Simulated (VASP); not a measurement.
# ZnS (P6_3mc) in VASP: notebook

Runs on ZnS. Level: r2SCAN. Tasks: single point.

Everything below comes from runs of VASP 6.6.1. Logs are shortened: lines on timing, memory, paths and dates and some standing lists are left out, and cuts for length are marked.

## 1. The cell of the first run

It takes space group P6_3mc (No. 186, hexagonal). Conventional cell: a = 3.506 Å, b = 3.506 Å, c = 6.483 Å, α = 90.00°, β = 90.00°, γ = 120.00°. Zn (site symmetry 3m) has 4 S at 2.16 to 2.50 Å within 2.9 Å. Within 2.9 Å of S (site symmetry 3m) lie 4 Zn at 2.16 to 2.50 Å.

## 2. Single point, r2SCAN (strain -0.080 along x and y, +0.040 along z)

The input, POSCAR:

```
ZnS
1.0
    3.5061188790      0.0000000000      0.0000000000
   -1.7530594395      3.0363880179      0.0000000000
    0.0000000000      0.0000000000      6.4833600000
Zn S
2 2
Direct
    0.3333333333      0.6666666667      0.0000000000
    0.6666666667      0.3333333333      0.5000000000
    0.3333333333      0.6666666667      0.3850000000
    0.6666666667      0.3333333333      0.8850000000
```

The input, INCAR.step1:

```
PREC = Accurate
ENCUT = 550
ISMEAR = 0
SIGMA = 0.05
LREAL = False
LASPH = True
NELM = 120
NBANDS = 26
GGA = PE
ALGO = Normal
EDIFF = 1E-5
LWAVE = True
LCHARG = False
GGA_COMPAT = False
```

The input, INCAR.step2:

```
PREC = Accurate
ENCUT = 550
EDIFF = 1E-6
ISMEAR = 0
SIGMA = 0.05
LREAL = False
LASPH = True
NELM = 120
ALGO = Normal
ISIF = 2
LWAVE = False
LCHARG = False
METAGGA = R2SCAN
LMIXTAU = True
NBANDS = 26
ISTART = 1
GGA_COMPAT = False
```

The input, KPOINTS:

```
Automatic mesh
0
Gamma
  6 6 4
```

Potentials or basis: VASP PAW PBE potentials, release 64 (Zn, S).

The run is started by

```bash
$ cat potpaw_PBE.64/Zn/POTCAR potpaw_PBE.64/S/POTCAR > POTCAR
$ cp INCAR.step1 INCAR
$ mpirun -np 1 vasp_std > vasp.out
$ cp INCAR.step2 INCAR
$ mpirun -np 1 vasp_std > vasp.out
```

OUTCAR:

```text
PREC = Accurate
   ENCUT = 550
   EDIFF = 1E-6
   ISMEAR = 0
   LREAL = False
   LASPH = True
   NELM = 120
   ISIF = 2
   METAGGA = R2SCAN
   ISTART = 1

 ion  position               nearest neighbor table
   1  0.333  0.667  0.000-   4 2.16   4 2.16   4 2.16   3 2.50
   2  0.667  0.333  0.500-   3 2.16   3 2.16   3 2.16   4 2.50
   3  0.333  0.667  0.385-   2 2.16   2 2.16   2 2.16   1 2.50
   4  0.667  0.333  0.885-   1 2.16   1 2.16   1 2.16   2 2.50

  LATTYP: Found a hexagonal cell.
 ALAT       =     3.5061188790
 C/A-ratio  =     1.8491557827

  Lattice vectors:

 A1 = (   3.5061188790,   0.0000000000,   0.0000000000)
 A2 = (  -1.7530594395,   3.0363880179,   0.0000000000)
 A3 = (   0.0000000000,   0.0000000000,   6.4833600000)

Analysis of symmetry for initial positions (statically):
=====================================================================
 Subroutine PRICEL returns:
 Original cell was already a primitive cell.

 Routine SETGRP: Setting up the symmetry group for a
 hexagonal supercell.

 Subroutine GETGRP returns: Found 12 space group operations
 (whereof  6 operations were pure point group operations)
 out of a pool of 24 trial point group operations.

The static configuration has the point symmetry C_3v.
 The point group associated with its full space group is C_6v.

Analysis of symmetry for dynamics (positions and initial velocities):
=====================================================================
 Subroutine PRICEL returns:
 Original cell was already a primitive cell.

 Routine SETGRP: Setting up the symmetry group for a
 hexagonal supercell.

 Subroutine GETGRP returns: Found 12 space group operations
 (whereof  6 operations were pure point group operations)
 out of a pool of 24 trial point group operations.

The dynamic configuration has the point symmetry C_3v.
 The point group associated with its full space group is C_6v.

 Subroutine INISYM returns: Found 12 space group operations
 (whereof  6 operations are pure point group operations),
 and found     1 'primitive' translations

----------------------------------------------------------------------------------------

                                     Primitive cell

  volume of cell :      69.0214

  direct lattice vectors                    reciprocal lattice vectors
     3.506118879  0.000000000  0.000000000     0.285215657  0.164669336  0.000000000
    -1.753059440  3.036388018  0.000000000     0.000000000  0.329338673  0.000000000
     0.000000000  0.000000000  6.483360000     0.000000000  0.000000000  0.154241011

  length of vectors
     3.506118879  3.506118879  6.483360000     0.329338673  0.329338673  0.154241011

  position of ions in fractional coordinates (direct lattice)
     0.333333333  0.666666667  0.000000000
     0.666666667  0.333333333  0.500000000
     0.333333333  0.666666667  0.385000000
     0.666666667  0.333333333  0.885000000

  ion indices of the primitive-cell ions
   primitive index   ion index
                 1           1
                 2           2
                 3           3
                 4           4

----------------------------------------------------------------------------------------

 KPOINTS: Automatic mesh

Automatic generation of k-mesh.
 Grid dimensions read from file:
 generate k-points for:    6    6    4

 Generating k-lattice:

  Cartesian coordinates                     Fractional coordinates (reciprocal lattice)
     0.047535943  0.027444889  0.000000000     0.166666667  0.000000000  0.000000000
     0.000000000  0.054889779  0.000000000     0.000000000  0.166666667  0.000000000
     0.000000000  0.000000000  0.038560253     0.000000000  0.000000000  0.250000000

  Length of vectors
     0.054889779  0.054889779  0.038560253

  Shift w.r.t. Gamma in fractional coordinates (k-lattice)
     0.000000000  0.000000000  0.000000000

 Subroutine IBZKPT returns following result:
 ===========================================

 Found     21 irreducible k-points:

 Following reciprocal coordinates:
            Coordinates               Weight
  0.000000  0.000000  0.000000      1.000000
  0.166667  0.000000  0.000000      6.000000
  0.333333  0.000000  0.000000      6.000000
  0.500000  0.000000  0.000000      3.000000
  0.166667  0.166667  0.000000      6.000000
  0.333333  0.166667  0.000000     12.000000
[... 13 lines left out ...]
  0.333333  0.166667  0.500000     12.000000
  0.333333  0.333333  0.500000      2.000000
   k-points           NKPTS =     21   k-points in BZ     NKDIM =     21   number of bands    NBANDS=     26
   number of dos      NEDOS =    301   number of ions     NIONS =      4
   total plane-waves  NPLWV =  39200
   dimension x,y,z NGX =    28 NGY =   28 NGZ =   50
   dimension x,y,z NGXF=    56 NGYF=   56 NGZF=  100
   ions per type =               2   2
   NGX,Y,Z   is equivalent  to a cutoff of  13.28, 13.28, 12.82 a.u.
   NGXF,Y,Z  is equivalent  to a cutoff of  26.55, 26.55, 25.64 a.u.
 SYSTEM =  unknown system
   PREC   = accura    normal or accurate (medium, high low for compatibility)
   ISTART =      1    job   : 0-new  1-cont  2-samecut
   ICHARG =      0    charge: 1-file 2-atom 10-const
   ISPIN  =      1    spin polarized calculation?
   LNONCOLLINEAR =      F non collinear calculations
   LSORBIT =      F    spin-orbit coupling
   LASPH  =      T    aspherical Exc in radial PAW
   ENCUT  =  550.0 eV  40.42 Ry    6.36 a.u.   6.70  6.70 12.40*2*pi/ulx,y,z
   NELM   =    120;   NELMIN=  2; NELMDL=  0     # of ELM steps
   EDIFF  = 0.1E-05   stopping-criterion for ELM
   LREAL  =      F    real-space projection
   EDIFFG = 0.1E-04   stopping-criterion for IOM
   NSW    =      0    number of steps for IOM
   IBRION =     -1    ionic relax: 0-MD 1-quasi-New 2-CG
   NFREE  =      0    steps in history (QN), initial steepest desc. (CG)
   ISIF   =      2    stress and relaxation
   ISYM   =      2    0-nonsym 1-usesym 2-fastsym
   POTIM  = 0.5000    time-step for ionic-motion
   TEBEG  =    0.0;   TEEND  =   0.0 temperature during run
   PSTRESS=    0.0 pullay stress
   NELECT =      36.0000    total number of electrons
   NUPDOWN=      -1.0000    fix difference up-down
   EMIN   =  10.00;   EMAX   =-10.00  energy-range for DOS
   EFERMI =   0.00;   METHOD = LEGACY
   ISMEAR =     0;   SIGMA  =   0.05  broadening in eV -4-tet -1-fermi 0-gaus
   EFERMI_NEDOS =   21; number of points for ismear=-14 and -15
   IALGO  =     38    algorithm
   IMIX   =      4    mixing-type and parameters
     AMIX     =   0.40;   BMIX     =  1.00
     AMIX_MAG =   1.60;   BMIX_MAG =  1.00
  volume/ion in A,a.u.               =      17.26       116.44
  Fermi-wavevector in a.u.,A,eV,Ry     =   1.317794  2.490270 23.627633  1.736582
  Thomas-Fermi vector in A             =   2.447810
   LORBIT       =      0    0 simple, 1 ext, 2 COOP (PROOUT), +10 PAW based schemes
   METAGGA = R2SCAN    functional components
   LHFCALC =     F    Hartree Fock is set to
   AEXX    =    0.0000 exact exchange contribution
   IVDW    =     0    specifies the selected vdW correction
   LEPSILON=     F    determine dielectric tensor
   LRPA    =     F    only Hartree local field effects (RPA)
 non-spin polarized calculation
 Gauss-broadening in eV      SIGMA  =   0.05
  energy-cutoff  :      550.00
  volume of cell :       69.02
 maximum number of plane-waves:      2064
 NGX is ok and might be reduce to    28

 number of electron      35.9999989 magnetization

 Free energy of the ion-electron system (eV)
  ---------------------------------------------------
  ext. energy  EPLUGINS =         0.00000000
  ---------------------------------------------------
  free energy    TOTEN  =       -36.77324042 eV

  energy without entropy =      -36.77324042  energy(sigma->0) =      -36.77324042

 E-fermi :   3.6645     XC(G=0): -10.9570

 val. band max:        3.4447031420   @ k =   0.0000   0.0000   0.0000
 cond. band min:       6.1112579787   @ k =   0.0000   0.0000   0.0000
 fundamental gap:      2.6665548367
 Fermi energy:         3.6644567341

 k-point     1 :       0.0000    0.0000    0.0000
  band No.  band energies     occupation
      1     -11.6422      2.00000
      2     -10.8005      2.00000
      3      -4.1188      2.00000
      4      -4.1188      2.00000
      5      -4.0633      2.00000
      6      -4.0633      2.00000
[... 18 lines left out ...]
     25      11.5824      0.00000
     26      12.9472      0.00000

 k-point     2 :       0.1667    0.0000    0.0000
  band No.  band energies     occupation
      1     -11.3757      2.00000
      2     -10.6001      2.00000
      3      -4.1576      2.00000
      4      -4.0613      2.00000
      5      -4.0500      2.00000
      6      -3.9814      2.00000
[... 18 lines left out ...]
     25      12.0907      0.00000
     26      12.6733      0.00000

 k-point     3 :       0.3333    0.0000    0.0000
  band No.  band energies     occupation
      1     -10.7329      2.00000
      2     -10.1809      2.00000
      3      -4.1829      2.00000
      4      -4.0273      2.00000
      5      -3.9276      2.00000
      6      -3.8104      2.00000
[... 18 lines left out ...]
     25      13.0181      0.00000
     26      14.9088      0.00000

 k-point     4 :       0.5000    0.0000    0.0000
  band No.  band energies     occupation
      1     -10.2963      2.00000
      2      -9.9995      2.00000
      3      -4.1045      2.00000
      4      -3.9981      2.00000
      5      -3.8804      2.00000
      6      -3.7253      2.00000
[... 18 lines left out ...]
     25      12.5711      0.00000
     26      15.5555      0.00000

 k-point     5 :       0.1667    0.1667    0.0000
  band No.  band energies     occupation
      1     -10.9155      2.00000
      2     -10.2868      2.00000
      3      -4.1333      2.00000
      4      -4.0252      2.00000
      5      -3.9605      2.00000
      6      -3.8883      2.00000
[... 18 lines left out ...]
     25      12.1936      0.00000
     26      12.6027      0.00000

 k-point     6 :       0.3333    0.1667    0.0000
  band No.  band energies     occupation
      1     -10.3209      2.00000
      2      -9.9960      2.00000
      3      -4.0459      2.00000
      4      -3.8910      2.00000
      5      -3.8345      2.00000
      6      -3.7236      2.00000
[... 340 lines left out ...]
 k-point    18 :       0.5000    0.0000    0.5000
  band No.  band energies     occupation
      1     -10.1440      2.00000
      2     -10.1440      2.00000
      3      -4.1128      2.00000
      4      -4.1128      2.00000
      5      -3.8041      2.00000
      6      -3.8041      2.00000
[... 18 lines left out ...]
     25      13.1598      0.00000
     26      13.1598      0.00000

 k-point    19 :       0.1667    0.1667    0.5000
  band No.  band energies     occupation
      1     -10.6164      2.00000
      2     -10.6164      2.00000
      3      -4.1130      2.00000
      4      -4.1130      2.00000
      5      -3.9319      2.00000
      6      -3.9319      2.00000
[... 18 lines left out ...]
     25      12.5159      0.00000
     26      12.5159      0.00000

 k-point    20 :       0.3333    0.1667    0.5000
  band No.  band energies     occupation
      1     -10.1558      2.00000
      2     -10.1558      2.00000
      3      -4.0072      2.00000
      4      -4.0072      2.00000
      5      -3.7958      2.00000
      6      -3.7958      2.00000
[... 18 lines left out ...]
     25      13.8928      0.00000
     26      13.8928      0.00000

 k-point    21 :       0.3333    0.3333    0.5000
  band No.  band energies     occupation
      1      -9.9961      2.00000
      2      -9.9961      2.00000
      3      -3.9049      2.00000
      4      -3.9049      2.00000
      5      -3.6735      2.00000
      6      -3.6735      2.00000
[... 18 lines left out ...]
     25      13.9787      0.00000
     26      13.9787      0.00000

------------------------ aborting loop because EDIFF is reached ----------------------------------------

  FORCE on cell =-STRESS in cart. coord.  units (eV):
  Direction    XX          YY          ZZ          XY          YZ          ZX
  --------------------------------------------------------------------------------------
  -------------------------------------------------------------------------------------
  Total       11.4074026     11.4074026     -0.2230671      0.0000000      0.0000000     -0.0000000
  in kB      264.7971514    264.7971514     -5.1779994      0.0000000      0.0000000     -0.0000000
  external PRESSURE =     174.8054344 kB  Pullay stress =       0.0000000 kB

 VOLUME and BASIS-vectors are now :
 -----------------------------------------------------------------------------
  energy-cutoff  :      550.00
  volume of cell :       69.02
      direct lattice vectors                 reciprocal lattice vectors
     3.506118879  0.000000000  0.000000000     0.285215657  0.164669336  0.000000000
    -1.753059440  3.036388018  0.000000000     0.000000000  0.329338673  0.000000000
     0.000000000  0.000000000  6.483360000     0.000000000  0.000000000  0.154241011

 POSITION                                       TOTAL-FORCE (eV/Angst)
 -----------------------------------------------------------------------------------
     -0.00000      2.02426      0.00000         0.000000     -0.000000      1.437022
      1.75306      1.01213      3.24168        -0.000000      0.000000      1.437022
     -0.00000      2.02426      2.49609         0.000000      0.000000     -1.437022
      1.75306      1.01213      5.73777        -0.000000      0.000000     -1.437022
 -----------------------------------------------------------------------------------
    total drift:                               -0.000001     -0.000001      0.008167

  FREE ENERGIE OF THE ION-ELECTRON SYSTEM (eV)
  ---------------------------------------------------
  free  energy   TOTEN  =       -36.7732404176 eV

  energy  without entropy=      -36.7732404176  energy(sigma->0) =      -36.77324042
```

Wall time 3.3 min (1 thread of Intel Xeon 8481C, shared host); peak memory 0.22 GiB.

Results:

| Item | Value |
| --- | --- |
| Free energy | -36.7732 eV |
| Pressure | 17.5 GPa |
| Largest force | 1.437 eV/Å |
| Band gap on the k mesh | 2.67 eV |

Forces on the atoms (eV/Å):
```
Zn   0.000  0.000  1.437
Zn   0.000  0.000  1.437
S    0.000  0.000 -1.437
S    0.000  0.000 -1.437
```

Levels at points of the mesh, in eV from the valence-band top:
```
           k point  band 15  band 16  band 17  band 18  band 19  band 20  band 21  band 22
(0.00, 0.00, 0.00)    -0.69    -0.69     0.00     0.00     2.67     4.61     6.11     7.05
(0.50, 0.00, 0.00)    -3.94    -2.59    -2.22    -1.52     4.19     4.21     5.01     6.79
(0.00, 0.00, 0.50)    -0.36    -0.36    -0.36    -0.36     4.92     4.92     6.68     6.68
(0.50, 0.00, 0.50)    -2.48    -2.48    -2.09    -2.09     3.46     3.46     5.16     5.16
```

Caveat: the cell differs from its parent crystal (strain -0.080 along x and y, +0.040 along z); the stress differs along the axes, from -1 to 26 GPa; the PAW data sets were made with another functional, which shifts forces and pressure a little.

(Continued in part 2 of 2.)
